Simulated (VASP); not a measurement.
# CdIn2O4 (Fd-3m) in VASP: single point with r2SCAN

Aim: the single point of CdIn2O4 with r2SCAN.

Program: VASP 6.6.1. These are calculated values, not measurements. Logs are shortened: lines on timing, memory, paths and dates and some standing lists are left out, and cuts for length are marked.

### Step 1. The cell of the first run

It takes space group Fd-3m (No. 227, cubic). Conventional cell: a = 9.203 Å, b = 9.203 Å, c = 9.203 Å, α = 90.00°, β = 90.00°, γ = 90.00°. Within 2.9 Å of Cd (site symmetry -43m) lie 4 O at 2.20 Å. In (site symmetry -3m) has 6 O at 2.19 Å within 2.9 Å. Within 3.0 Å of O (site symmetry 3m) lie 3 In at 2.19 Å and 1 Cd at 2.20 Å and 3 O at 2.91 Å.

### Step 2. Single point, r2SCAN

Input file POSCAR:

```
CdIn2O4
1.0
    0.0000000000      4.6015247380      4.6015247380
    4.6015247380      0.0000000000      4.6015247380
    4.6015247380      4.6015247380      0.0000000000
Cd In O
2 4 8
Direct
    0.0000000000      0.0000000000      0.0000000000
    0.2500000000      0.2500000000      0.2500000000
    0.6250000000      0.6250000000      0.6250000000
    0.1250000000      0.6250000000      0.6250000000
    0.6250000000      0.6250000000      0.1250000000
    0.6250000000      0.1250000000      0.6250000000
    0.8618604702      0.8618604702      0.8618604702
    0.8355814106      0.3881395298      0.3881395298
    0.8618604702      0.8618604702      0.4144185894
    0.3881395298      0.8355814106      0.3881395298
    0.4144185894      0.8618604702      0.8618604702
    0.3881395298      0.3881395298      0.3881395298
    0.8618604702      0.4144185894      0.8618604702
    0.3881395298      0.3881395298      0.8355814106
```

Input file INCAR.step1:

```
  ALGO = Normal
  EDIFF = 1E-5
  ENCUT = 660
  GGA = PE
  GGA_COMPAT = False
  ISMEAR = -1
  LASPH = True
  LCHARG = False
  LREAL = False
  LWAVE = True
  NBANDS = 75
  NELM = 120
  PREC = Accurate
  SIGMA = 0.02
```

Input file INCAR.step2:

```
  ALGO = Normal
  EDIFF = 1E-6
  ENCUT = 660
  GGA_COMPAT = False
  ISIF = 2
  ISMEAR = -1
  ISTART = 1
  LASPH = True
  LCHARG = True
  LELF = True
  LMIXTAU = True
  LREAL = False
  LVHAR = True
  LWAVE = False
  METAGGA = R2SCAN
  NBANDS = 75
  NELM = 120
  PREC = Accurate
  SIGMA = 0.02
```

Input file KPOINTS:

```
k-points
0
Gamma
  6 6 6
```

Potentials or basis: VASP PAW PBE potentials, release 64 (Cd, In_d, O).

Started as:

```sh
$ cat potpaw_PBE.64/Cd/POTCAR potpaw_PBE.64/In_d/POTCAR potpaw_PBE.64/O/POTCAR > POTCAR
$ cp INCAR.step1 INCAR
$ mpirun -np 1 vasp_std > vasp.out
$ cp INCAR.step2 INCAR
$ mpirun -np 1 vasp_std > vasp.out
```

OUTCAR:

```text
EDIFF = 1E-6
   ENCUT = 660
   ISIF = 2
   ISMEAR = -1
   ISTART = 1
   LASPH = True
   LREAL = False
   METAGGA = R2SCAN
   NELM = 120
   PREC = Accurate

 ion  position               nearest neighbor table
   1  0.000  0.000  0.000-   9 2.20  11 2.20  13 2.20   7 2.20   5 3.82   6 3.82   3 3.82   3 3.82
                             3 3.82   4 3.82   4 3.82   5 3.82   6 3.82   4 3.82   6 3.82   5 3.82
   2  0.250  0.250  0.250-   8 2.20  10 2.20  14 2.20  12 2.20   5 3.82   6 3.82   4 3.82   3 3.82
                             3 3.82   3 3.82   4 3.82   4 3.82   5 3.82   6 3.82   5 3.82   6 3.82
   3  0.625  0.625  0.625-   8 2.19   9 2.19  10 2.19  11 2.19  13 2.19  14 2.19   4 3.25   5 3.25
                             6 3.25   5 3.25   6 3.25   4 3.25   1 3.82   2 3.82   1 3.82   2 3.82
   4  0.125  0.625  0.625-   9 2.19  10 2.19  13 2.19  14 2.19   7 2.19  12 2.19   3 3.25   5 3.25
                             6 3.25   3 3.25   5 3.25   6 3.25   1 3.82   2 3.82   2 3.82   1 3.82
   5  0.625  0.625  0.125-   8 2.19  10 2.19  11 2.19  13 2.19  12 2.19   7 2.19   3 3.25   3 3.25
                             4 3.25   6 3.25   6 3.25   4 3.25   1 3.82   2 3.82   1 3.82   2 3.82
   6  0.625  0.125  0.625-   8 2.19   9 2.19  11 2.19  14 2.19  12 2.19   7 2.19   3 3.25   5 3.25
                             3 3.25   4 3.25   5 3.25   4 3.25   1 3.82   2 3.82   1 3.82   2 3.82
   7  0.862  0.862  0.862-   4 2.19   5 2.19   6 2.19   1 2.20
   8  0.836  0.388  0.388-   5 2.19   6 2.19   3 2.19   2 2.20
   9  0.862  0.862  0.414-   4 2.19   6 2.19   3 2.19   1 2.20
  10  0.388  0.836  0.388-   4 2.19   5 2.19   3 2.19   2 2.20
  11  0.414  0.862  0.862-   5 2.19   6 2.19   3 2.19   1 2.20
  12  0.388  0.388  0.388-   4 2.19   5 2.19   6 2.19   2 2.20
  13  0.862  0.414  0.862-   4 2.19   5 2.19   3 2.19   1 2.20
  14  0.388  0.388  0.836-   4 2.19   6 2.19   3 2.19   2 2.20

  LATTYP: Found a face centered cubic cell.
 ALAT       =     9.2030494760

  Lattice vectors:

 A1 = (   0.0000000000,   4.6015247380,   4.6015247380)
 A2 = (   4.6015247380,   0.0000000000,   4.6015247380)
 A3 = (   4.6015247380,   4.6015247380,   0.0000000000)

Analysis of symmetry for initial positions (statically):
=====================================================================
 Subroutine PRICEL returns:
 Original cell was already a primitive cell.

 Routine SETGRP: Setting up the symmetry group for a
 face centered cubic supercell.

 Subroutine GETGRP returns: Found 48 space group operations
 (whereof 24 operations were pure point group operations)
 out of a pool of 48 trial point group operations.

The static configuration has the point symmetry T_d .
 The point group associated with its full space group is O_h .

Analysis of symmetry for dynamics (positions and initial velocities):
=====================================================================
 Subroutine PRICEL returns:
 Original cell was already a primitive cell.

 Routine SETGRP: Setting up the symmetry group for a
 face centered cubic supercell.

 Subroutine GETGRP returns: Found 48 space group operations
 (whereof 24 operations were pure point group operations)
 out of a pool of 48 trial point group operations.

The dynamic configuration has the point symmetry T_d .
 The point group associated with its full space group is O_h .

 Subroutine INISYM returns: Found 48 space group operations
 (whereof 24 operations are pure point group operations),
 and found     1 'primitive' translations

----------------------------------------------------------------------------------------

                                     Primitive cell

  volume of cell :     194.8656

  direct lattice vectors                    reciprocal lattice vectors
     0.000000000  4.601524738  4.601524738    -0.108659635  0.108659635  0.108659635
     4.601524738  0.000000000  4.601524738     0.108659635 -0.108659635  0.108659635
     4.601524738  4.601524738  0.000000000     0.108659635  0.108659635 -0.108659635

  length of vectors
     6.507538692  6.507538692  6.507538692     0.188204009  0.188204009  0.188204009

  position of ions in fractional coordinates (direct lattice)
     0.000000000  0.000000000  0.000000000
     0.250000000  0.250000000  0.250000000
     0.625000000  0.625000000  0.625000000
[... 41 lines left out ...]
     0.018109939 -0.018109939  0.018109939     0.000000000  0.166666667  0.000000000
     0.018109939  0.018109939 -0.018109939     0.000000000  0.000000000  0.166666667

  Length of vectors
     0.031367335  0.031367335  0.031367335

  Shift w.r.t. Gamma in fractional coordinates (k-lattice)
     0.000000000  0.000000000  0.000000000

 Subroutine IBZKPT returns following result:
 ===========================================

 Found     16 irreducible k-points:

 Following reciprocal coordinates:
            Coordinates               Weight
  0.000000  0.000000  0.000000      1.000000
  0.166667  0.000000  0.000000      8.000000
  0.333333  0.000000  0.000000      8.000000
  0.500000  0.000000  0.000000      4.000000
  0.166667  0.166667  0.000000      6.000000
  0.333333  0.166667  0.000000     24.000000
[... 8 lines left out ...]
 -0.333333  0.333333  0.166667     24.000000
 -0.333333  0.500000  0.166667     12.000000
   k-points           NKPTS =     16   k-points in BZ     NKDIM =     16   number of bands    NBANDS=     75
   number of dos      NEDOS =    301   number of ions     NIONS =     14
   total plane-waves  NPLWV = 175616
   dimension x,y,z NGX =    56 NGY =   56 NGZ =   56
   dimension x,y,z NGXF=   112 NGYF=  112 NGZF=  112
   ions per type =               2   4   8
   NGX,Y,Z   is equivalent  to a cutoff of  14.31, 14.31, 14.31 a.u.
   NGXF,Y,Z  is equivalent  to a cutoff of  28.61, 28.61, 28.61 a.u.
 SYSTEM =  unknown system
   PREC   = accura    normal or accurate (medium, high low for compatibility)
   ISTART =      1    job   : 0-new  1-cont  2-samecut
   ICHARG =      0    charge: 1-file 2-atom 10-const
   ISPIN  =      1    spin polarized calculation?
   LNONCOLLINEAR =      F non collinear calculations
   LSORBIT =      F    spin-orbit coupling
   LASPH  =      T    aspherical Exc in radial PAW
   ENCUT  =  660.0 eV  48.51 Ry    6.96 a.u.  13.63 13.63 13.63*2*pi/ulx,y,z
   NELM   =    120;   NELMIN=  2; NELMDL=  0     # of ELM steps
   EDIFF  = 0.1E-05   stopping-criterion for ELM
   LREAL  =      F    real-space projection
   EDIFFG = 0.1E-04   stopping-criterion for IOM
   NSW    =      0    number of steps for IOM
   IBRION =     -1    ionic relax: 0-MD 1-quasi-New 2-CG
   NFREE  =      0    steps in history (QN), initial steepest desc. (CG)
   ISIF   =      2    stress and relaxation
   ISYM   =      2    0-nonsym 1-usesym 2-fastsym
   POTIM  = 0.5000    time-step for ionic-motion
   TEBEG  =    0.0;   TEEND  =   0.0 temperature during run
   PSTRESS=    0.0 pullay stress
   NELECT =     124.0000    total number of electrons
   NUPDOWN=      -1.0000    fix difference up-down
   EMIN   =  10.00;   EMAX   =-10.00  energy-range for DOS
   EFERMI =   0.00;   METHOD = LEGACY
   ISMEAR =    -1;   SIGMA  =   0.02  broadening in eV -4-tet -1-fermi 0-gaus
   EFERMI_NEDOS =   21; number of points for ismear=-14 and -15
   IALGO  =     38    algorithm
   IMIX   =      4    mixing-type and parameters
     AMIX     =   0.40;   BMIX     =  1.00
     AMIX_MAG =   1.60;   BMIX_MAG =  1.00
  volume/ion in A,a.u.               =      13.92        93.93
  Fermi-wavevector in a.u.,A,eV,Ry     =   1.408111  2.660944 26.977323  1.982777
  Thomas-Fermi vector in A             =   2.530302
   LORBIT       =      0    0 simple, 1 ext, 2 COOP (PROOUT), +10 PAW based schemes
   METAGGA = R2SCAN    functional components
   LHFCALC =     F    Hartree Fock is set to
   AEXX    =    0.0000 exact exchange contribution
   IVDW    =     0    specifies the selected vdW correction
   LEPSILON=     F    determine dielectric tensor
   LRPA    =     F    only Hartree local field effects (RPA)
 non-spin polarized calculation
  energy-cutoff  :      660.00
  volume of cell :      194.87
 maximum number of plane-waves:      7583
 NGX is ok and might be reduce to    56

 number of electron     123.9999970 magnetization

 Free energy of the ion-electron system (eV)
  ---------------------------------------------------
  ext. energy  EPLUGINS =         0.00000000
  ---------------------------------------------------
  free energy    TOTEN  =      -202.06696742 eV

  energy without entropy =     -202.06696742  energy(sigma->0) =     -202.06696742

 E-fermi :   3.6822     XC(G=0): -11.4143

 val. band max:        3.1350986791   @ k =   0.5000   0.0000   0.0000
 cond. band min:       4.7011287833   @ k =   0.0000   0.0000   0.0000
 fundamental gap:      1.5660301042
 Fermi energy:         3.6821540959

 k-point     1 :       0.0000    0.0000    0.0000
  band No.  band energies     occupation
      1     -15.1767      2.00000
      2     -14.5892      2.00000
      3     -14.5892      2.00000
      4     -14.5892      2.00000
      5     -14.3373      2.00000
      6     -14.1040      2.00000
[... 1221 lines left out ...]
     73      13.4398      0.00000
     74      13.4398      0.00000
 [bands above 74 left out]

------------------------ aborting loop because EDIFF is reached ----------------------------------------

  FORCE on cell =-STRESS in cart. coord.  units (eV):
  Direction    XX          YY          ZZ          XY          YZ          ZX
  --------------------------------------------------------------------------------------
  -------------------------------------------------------------------------------------
  Total        1.0631601      1.0631601      1.0631601      0.0000000     -0.0000000     -0.0000000
  in kB        8.7412584      8.7412584      8.7412584      0.0000000     -0.0000000     -0.0000000
  external PRESSURE =       8.7412584 kB  Pullay stress =       0.0000000 kB

 VOLUME and BASIS-vectors are now :
 -----------------------------------------------------------------------------
  energy-cutoff  :      660.00
  volume of cell :      194.87
      direct lattice vectors                 reciprocal lattice vectors
     0.000000000  4.601524738  4.601524738    -0.108659635  0.108659635  0.108659635
     4.601524738  0.000000000  4.601524738     0.108659635 -0.108659635  0.108659635
     4.601524738  4.601524738  0.000000000     0.108659635  0.108659635 -0.108659635

 POSITION                                       TOTAL-FORCE (eV/Angst)
 -----------------------------------------------------------------------------------
      0.00000      0.00000      0.00000         0.000000     -0.000000      0.000000
      2.30076      2.30076      2.30076        -0.000000     -0.000000      0.000000
      5.75191      5.75191      5.75191         0.000000     -0.000000      0.000000
      5.75191      3.45114      3.45114        -0.000000     -0.000000      0.000000
      3.45114      3.45114      5.75191         0.000000     -0.000000      0.000000
      3.45114      5.75191      3.45114        -0.000000     -0.000000      0.000000
      7.93174      7.93174      7.93174        -0.003367     -0.003367     -0.003367
      3.57207      5.63098      5.63098         0.003367     -0.003367     -0.003367
      5.87283      5.87283      7.93174         0.003367      0.003367     -0.003367
      5.63098      3.57207      5.63098        -0.003367      0.003367     -0.003367
      7.93174      5.87283      5.87283        -0.003367      0.003367      0.003367
      3.57207      3.57207      3.57207         0.003367      0.003367      0.003367
      5.87283      7.93174      5.87283         0.003367     -0.003367      0.003367
      5.63098      5.63098      3.57207        -0.003367     -0.003367      0.003367
 -----------------------------------------------------------------------------------
    total drift:                               -0.000000     -0.000000      0.000000

  FREE ENERGIE OF THE ION-ELECTRON SYSTEM (eV)
  ---------------------------------------------------
  free  energy   TOTEN  =      -202.0669674153 eV

  energy  without entropy=     -202.0669674153  energy(sigma->0) =     -202.06696742
```

Run time: 38 min. Hardware: 1 thread of Oxide Virtual Turin-like, shared host; peak memory 0.58 GiB.

Results:

```
Free energy            : -202.0670 eV
Pressure               : 0.9 GPa
Largest force          : 0.006 eV/Å
Band gap on the k mesh : 1.57 eV (least direct gap 1.63 eV)
```

Forces on the atoms (eV/Å):
```
Cd   0.000  0.000  0.000
Cd   0.000  0.000  0.000
In   0.000  0.000  0.000
In   0.000  0.000  0.000
In   0.000  0.000  0.000
In   0.000  0.000  0.000
O   -0.003 -0.003 -0.003
O    0.003 -0.003 -0.003
O    0.003  0.003 -0.003
O   -0.003  0.003 -0.003
O   -0.003  0.003  0.003
O    0.003  0.003  0.003
O    0.003 -0.003  0.003
O   -0.003 -0.003  0.003
```

Levels at points of the mesh, in eV from the valence-band top:
| k point | band 60 | band 61 | band 62 | band 63 | band 64 | band 65 |
| --- | --- | --- | --- | --- | --- | --- |
| (0.00, 0.00, 0.00) | -0.10 | -0.07 | -0.07 | 1.57 | 5.78 | 6.36 |
| (0.50, 0.00, 0.00) | -0.29 | 0.00 | 0.00 | 4.29 | 4.43 | 6.58 |
| (0.50, 0.50, 0.00) | -0.19 | -0.08 | -0.08 | 5.07 | 5.07 | 6.67 |

Caveat: the PAW data sets were made with another functional, which shifts forces and pressure a little; spin-orbit coupling is left out, which moves the levels of the heavy elements. r2SCAN opens gaps a little over a GGA but as a rule still falls short of measured ones.
